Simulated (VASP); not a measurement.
# SnS2 in VASP: single point with PBE+D3(BJ)

Aim: the single point of SnS2 with PBE+D3(BJ).

All numbers are computed with VASP 6.6.1; they aren't measurements. Logs are shortened: lines on timing, memory, paths and dates and some standing lists are left out, and cuts for length are marked.

### Step 1. The cell of the first run

The cell holds a slab with vacuum, 3 atoms: a = 3.648 Å, b = 3.648 Å, c = 24.060 Å, α = 90.00°, β = 90.00°, γ = 120.00°.

### Step 2. Single point, PBE+D3(BJ)

INCAR

```
SYSTEM = SnS2
ALGO = Normal
DIPOL = 0.5 0.5 0.378
EDIFF = 1E-6
ENCUT = 400
GGA = PE
GGA_COMPAT = .FALSE.
IDIPOL = 3
ISIF = 2
ISMEAR = 0
IVDW = 12
LASPH = .TRUE.
LCHARG = .FALSE.
LDIPOL = .TRUE.
LREAL = .FALSE.
LWAVE = .FALSE.
NBANDS = 20
NELM = 120
NELMDL = -8
PREC = Accurate
SIGMA = 0.04
```

KPOINTS

```
k-points
0
G
  12 12 1
  0 0 0
```

POSCAR

```
SnS2
1.0
    3.6484476823      0.0000000000      0.0000000000
   -1.8242238411      3.1596483772      0.0000000000
    0.0000000000      0.0000000000     24.0600000000
S Sn
2 1
Direct
    0.3333333333      0.6666666667      0.3159078290
    0.6666666667      0.3333333333      0.4395902052
    0.0000000000      0.0000000000      0.3777760494
```

Potentials or basis: VASP PAW PBE potentials, release 64 (S, Sn_d).

Command:

```bash
$ cat potpaw_PBE.64/S/POTCAR potpaw_PBE.64/Sn_d/POTCAR > POTCAR
$ mpirun -np 1 vasp_std > vasp.out
```

OUTCAR:

```text
SYSTEM = SnS2
   EDIFF = 1E-6
   ENCUT = 400
   GGA = PE
   ISIF = 2
   ISMEAR = 0
   IVDW = 12
   LASPH = .TRUE.
   LREAL = .FALSE.
   NELM = 120
   NELMDL = -8
   PREC = Accurate
 IVDW          = 12

 ion  position               nearest neighbor table
   1  0.333  0.667  0.316-   3 2.58   3 2.58   3 2.58
   2  0.667  0.333  0.440-   3 2.58   3 2.58   3 2.58
   3  0.000  0.000  0.378-   2 2.58   2 2.58   2 2.58   1 2.58   1 2.58   1 2.58

  LATTYP: Found a hexagonal cell.
 ALAT       =     3.6484476823
 C/A-ratio  =     6.5945854498

  Lattice vectors:

 A1 = (   3.6484476823,   0.0000000000,   0.0000000000)
 A2 = (  -1.8242238411,   3.1596483772,   0.0000000000)
 A3 = (   0.0000000000,   0.0000000000,  24.0600000000)

Analysis of symmetry for initial positions (statically):
=====================================================================
 Subroutine PRICEL returns:
 Original cell was already a primitive cell.

 Routine SETGRP: Setting up the symmetry group for a
 hexagonal supercell.

 Subroutine GETGRP returns: Found  6 space group operations
 (whereof  6 operations were pure point group operations)
 out of a pool of 24 trial point group operations.

The static configuration has the point symmetry C_3v.

Analysis of symmetry for dynamics (positions and initial velocities):
=====================================================================
 Subroutine PRICEL returns:
 Original cell was already a primitive cell.

 Routine SETGRP: Setting up the symmetry group for a
 hexagonal supercell.

 Subroutine GETGRP returns: Found  6 space group operations
 (whereof  6 operations were pure point group operations)
 out of a pool of 24 trial point group operations.

The dynamic configuration has the point symmetry C_3v.

 Subroutine INISYM returns: Found  6 space group operations
 (whereof  6 operations are pure point group operations),
 and found     1 'primitive' translations

----------------------------------------------------------------------------------------

                                     Primitive cell

  volume of cell :     277.3592

  direct lattice vectors                    reciprocal lattice vectors
     3.648447682  0.000000000  0.000000000     0.274089171  0.158245457  0.000000000
    -1.824223841  3.159648377  0.000000000     0.000000000  0.316490913  0.000000000
     0.000000000  0.000000000 24.060000000     0.000000000  0.000000000  0.041562760

  length of vectors
     3.648447682  3.648447682 24.060000000     0.316490913  0.316490913  0.041562760

  position of ions in fractional coordinates (direct lattice)
     0.333333333  0.666666667  0.315907829
     0.666666667  0.333333333  0.439590205
     0.000000000  0.000000000  0.377776049

  ion indices of the primitive-cell ions
   primitive index   ion index
                 1           1
                 2           2
                 3           3

----------------------------------------------------------------------------------------

 KPOINTS: k-points

Automatic generation of k-mesh.
 Grid dimensions read from file:
 generate k-points for:   12   12    1

 Generating k-lattice:

  Cartesian coordinates                     Fractional coordinates (reciprocal lattice)
     0.022840764  0.013187121  0.000000000     0.083333333  0.000000000  0.000000000
     0.000000000  0.026374243  0.000000000     0.000000000  0.083333333  0.000000000
     0.000000000  0.000000000  0.041562760     0.000000000  0.000000000  1.000000000

  Length of vectors
     0.026374243  0.026374243  0.041562760

  Shift w.r.t. Gamma in fractional coordinates (k-lattice)
     0.000000000  0.000000000  0.000000000

 Subroutine IBZKPT returns following result:
 ===========================================

 Found     19 irreducible k-points:

 Following reciprocal coordinates:
            Coordinates               Weight
  0.000000  0.000000  0.000000      1.000000
  0.083333  0.000000  0.000000      6.000000
  0.166667  0.000000  0.000000      6.000000
  0.250000  0.000000  0.000000      6.000000
  0.333333  0.000000  0.000000      6.000000
  0.416667 -0.000000  0.000000      6.000000
[... 11 lines left out ...]
  0.333333  0.250000  0.000000     12.000000
  0.333333  0.333333  0.000000      2.000000
   k-points           NKPTS =     19   k-points in BZ     NKDIM =     19   number of bands    NBANDS=     20
   number of dos      NEDOS =    301   number of ions     NIONS =      3
   total plane-waves  NPLWV =  92160
   dimension x,y,z NGX =    24 NGY =   24 NGZ =  160
   dimension x,y,z NGXF=    48 NGYF=   48 NGZF=  320
   ions per type =               2   1
   NGX,Y,Z   is equivalent  to a cutoff of  10.94, 10.94, 11.06 a.u.
   NGXF,Y,Z  is equivalent  to a cutoff of  21.87, 21.87, 22.11 a.u.
 SYSTEM =  SnS2
   PREC   = accura    normal or accurate (medium, high low for compatibility)
   ISTART =      0    job   : 0-new  1-cont  2-samecut
   ICHARG =      2    charge: 1-file 2-atom 10-const
   ISPIN  =      1    spin polarized calculation?
   LNONCOLLINEAR =      F non collinear calculations
   LSORBIT =      F    spin-orbit coupling
   LASPH  =      T    aspherical Exc in radial PAW
   ENCUT  =  400.0 eV  29.40 Ry    5.42 a.u.   5.95  5.95 39.24*2*pi/ulx,y,z
   NELM   =    120;   NELMIN=  2; NELMDL= -8     # of ELM steps
   EDIFF  = 0.1E-05   stopping-criterion for ELM
   LREAL  =      F    real-space projection
   EDIFFG = 0.1E-04   stopping-criterion for IOM
   NSW    =      0    number of steps for IOM
   IBRION =     -1    ionic relax: 0-MD 1-quasi-New 2-CG
   NFREE  =      0    steps in history (QN), initial steepest desc. (CG)
   ISIF   =      2    stress and relaxation
   ISYM   =      2    0-nonsym 1-usesym 2-fastsym
   POTIM  = 0.5000    time-step for ionic-motion
   TEBEG  =    0.0;   TEEND  =   0.0 temperature during run
   PSTRESS=    0.0 pullay stress
   NELECT =      26.0000    total number of electrons
   NUPDOWN=      -1.0000    fix difference up-down
   EMIN   =  10.00;   EMAX   =-10.00  energy-range for DOS
   EFERMI =   0.00;   METHOD = LEGACY
   ISMEAR =     0;   SIGMA  =   0.04  broadening in eV -4-tet -1-fermi 0-gaus
   EFERMI_NEDOS =   21; number of points for ismear=-14 and -15
   IALGO  =     38    algorithm
   IMIX   =      4    mixing-type and parameters
     AMIX     =   0.40;   BMIX     =  1.00
     AMIX_MAG =   1.60;   BMIX_MAG =  1.00
  volume/ion in A,a.u.               =      92.45       623.90
  Fermi-wavevector in a.u.,A,eV,Ry     =   0.743678  1.405348  7.524803  0.553057
  Thomas-Fermi vector in A             =   1.838851
   LORBIT       =      0    0 simple, 1 ext, 2 COOP (PROOUT), +10 PAW based schemes
   GGA     = PE    functional components
   LHFCALC =     F    Hartree Fock is set to
   AEXX    =    0.0000 exact exchange contribution
   IVDW    =    12    specifies the selected vdW correction
   LEPSILON=     F    determine dielectric tensor
   LRPA    =     F    only Hartree local field effects (RPA)
 non-spin polarized calculation
 Gauss-broadening in eV      SIGMA  =   0.04
  energy-cutoff  :      400.00
  volume of cell :      277.36
 maximum number of plane-waves:      5083
 NGX is ok and might be reduce to    24
   NGX = 11   NGY = 11   NGZ = 79

 number of electron      26.0000003 magnetization

 dipolmoment           0.000000      0.000000     -0.000236 electrons x Angstroem

 Free energy of the ion-electron system (eV)
  ---------------------------------------------------
  ext. energy  EPLUGINS =         0.00000000
  ---------------------------------------------------
  free energy    TOTEN  =       -13.20006956 eV

  energy without entropy =      -13.20006956  energy(sigma->0) =      -13.20006956

 E-fermi :  -3.7386     XC(G=0):  -2.7800

 val. band max:       -3.9651392200   @ k =   0.1667   0.0000   0.0000
 cond. band min:      -2.3944055092   @ k =   0.5000   0.0000   0.0000
 fundamental gap:      1.5707337108
 Fermi energy:        -3.7386265948

 k-point     1 :       0.0000    0.0000    0.0000
  band No.  band energies     occupation
      1     -24.7516      2.00000
      2     -24.7516      2.00000
      3     -24.7066      2.00000
      4     -24.6814      2.00000
      5     -24.6814      2.00000
      6     -17.4372      2.00000
[... 12 lines left out ...]
     19       2.3904      0.00000
     20       2.9659      0.00000

 k-point     2 :       0.0833    0.0000    0.0000
  band No.  band energies     occupation
      1     -24.7555      2.00000
      2     -24.7472      2.00000
      3     -24.7035      2.00000
      4     -24.6845      2.00000
      5     -24.6814      2.00000
      6     -17.3599      2.00000
[... 12 lines left out ...]
     19       2.5694      0.00000
     20       3.0939      0.00000

 k-point     3 :       0.1667    0.0000    0.0000
  band No.  band energies     occupation
      1     -24.7677      2.00000
      2     -24.7361      2.00000
      3     -24.6970      2.00000
      4     -24.6894      2.00000
      5     -24.6803      2.00000
      6     -17.1322      2.00000
[... 12 lines left out ...]
     19       2.9823      0.00000
     20       3.4377      0.00000

 k-point     4 :       0.2500    0.0000    0.0000
  band No.  band energies     occupation
      1     -24.7864      2.00000
      2     -24.7244      2.00000
      3     -24.7042      2.00000
      4     -24.6781      2.00000
      5     -24.6752      2.00000
      6     -16.7691      2.00000
[... 314 lines left out ...]
 k-point    18 :       0.3333    0.2500    0.0000
  band No.  band energies     occupation
      1     -24.7904      2.00000
      2     -24.7504      2.00000
      3     -24.6969      2.00000
      4     -24.6733      2.00000
      5     -24.6531      2.00000
      6     -15.3216      2.00000
[... 12 lines left out ...]
     19       5.2167      0.00000
     20       5.4954      0.00000

 k-point    19 :       0.3333    0.3333    0.0000
  band No.  band energies     occupation
      1     -24.7710      2.00000
      2     -24.7708      2.00000
      3     -24.6833      2.00000
      4     -24.6833      2.00000
      5     -24.6557      2.00000
      6     -15.0708      2.00000
[... 12 lines left out ...]
     19       5.3194      0.00000
     20       5.3241      0.00000

------------------------ aborting loop because EDIFF is reached ----------------------------------------

 vacuum level on the upper side and lower side of the slab       (xc-potential included)        -0.014        -0.010

 Edisp (eV)   -0.70216

 E8    (eV) :    -0.3079

  FORCE on cell =-STRESS in cart. coord.  units (eV):
  Direction    XX          YY          ZZ          XY          YZ          ZX
  --------------------------------------------------------------------------------------
  -------------------------------------------------------------------------------------
  Total       0.25682     0.25682     0.01247     0.00000     0.00000    -0.00000
  in kB       1.48352     1.48352     0.07201     0.00000     0.00000    -0.00000
  external pressure =        1.01 kB  Pullay stress =        0.00 kB

 VOLUME and BASIS-vectors are now :
 -----------------------------------------------------------------------------
  energy-cutoff  :      400.00
  volume of cell :      277.36
      direct lattice vectors                 reciprocal lattice vectors
     3.648447682  0.000000000  0.000000000     0.274089171  0.158245457  0.000000000
    -1.824223841  3.159648377  0.000000000     0.000000000  0.316490913  0.000000000
     0.000000000  0.000000000 24.060000000     0.000000000  0.000000000  0.041562760

 POSITION                                       TOTAL-FORCE (eV/Angst)
 -----------------------------------------------------------------------------------
     -0.00000      2.10643      7.60074        -0.000000     -0.000000     -0.007802
      1.82422      1.05322     10.57654         0.000000     -0.000000      0.020213
      0.00000      0.00000      9.08929        -0.000000      0.000000     -0.012411
 -----------------------------------------------------------------------------------
    total drift:                               -0.000000     -0.000000      0.000387

  FREE ENERGIE OF THE ION-ELECTRON SYSTEM (eV)
  ---------------------------------------------------
  free  energy   TOTEN  =       -13.9022253071 eV

  energy  without entropy=      -13.9022253071  energy(sigma->0) =      -13.90222531

 vacuum level on the upper side and lower side of the slab         2.687         2.692
```

It took 2.2 min on 1 thread of Intel Xeon 8481C, shared host; peak memory 0.31 GiB.

What came out:

| Item | Value |
| --- | --- |
| Free energy | -13.9022 eV |
| Largest force | 0.020 eV/Å |
| Band gap on the k mesh | 1.57 eV (least direct gap 1.84 eV) |
| Dispersion energy per atom | -0.234 eV |

Forces in eV/Å, atoms in the order of the input:
```
S    0.000  0.000 -0.008
S    0.000  0.000  0.020
Sn   0.000  0.000 -0.012
```

Caveat: spin-orbit coupling is left out, which moves the levels of the heavy elements.
